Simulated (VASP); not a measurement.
The system is GaN.

```
Ga N
1.0
     0.00000    2.25350    2.25350
     2.25350    0.00000    2.25350
     2.25350    2.25350    0.00000
Ga N
1 1
Cartesian
  0.0000 0.0000 0.0000
  1.1268 1.1268 1.1268
```

Base run:

- Program: VASP 6.6.1
- Functional: r2SCAN
- Potentials or basis: VASP PAW PBE potentials, release 64 (Ga_d, N_h)
- Cutoff: 1460 eV
- k mesh: 10 × 10 × 10
- Occupations: fermi-dirac, width 0.05 eV
- Spin: no spin polarisation

Its results: band gap on the k mesh 2.12 eV; pressure -0.1 GPa.

Question: The run is repeated on the same cell with these changes: functional from r2SCAN to r2SCANh; cutoff from 1460 eV to 1080 eV; k mesh from 10 × 10 × 10 to 5 × 5 × 5. What comes out?

Answer: Band gap on the k mesh 2.86 eV; pressure -1.8 GPa.

Several settings changed at once.

Caveats: some runs use coarse meshes; the PAW data sets were made with another functional, which shifts forces and pressure a little.

Wall time of the runs with 2 atoms in the input: r2SCAN single point, 4.2 min on one MPI rank of AMD EPYC 7R13 (Zen 3); r2SCANh single point, 22 min on one MPI rank of Intel Xeon Platinum 8488C (Sapphire Rapids). This isn't a like-for-like benchmark. The hosts were shared, so the times are rough.
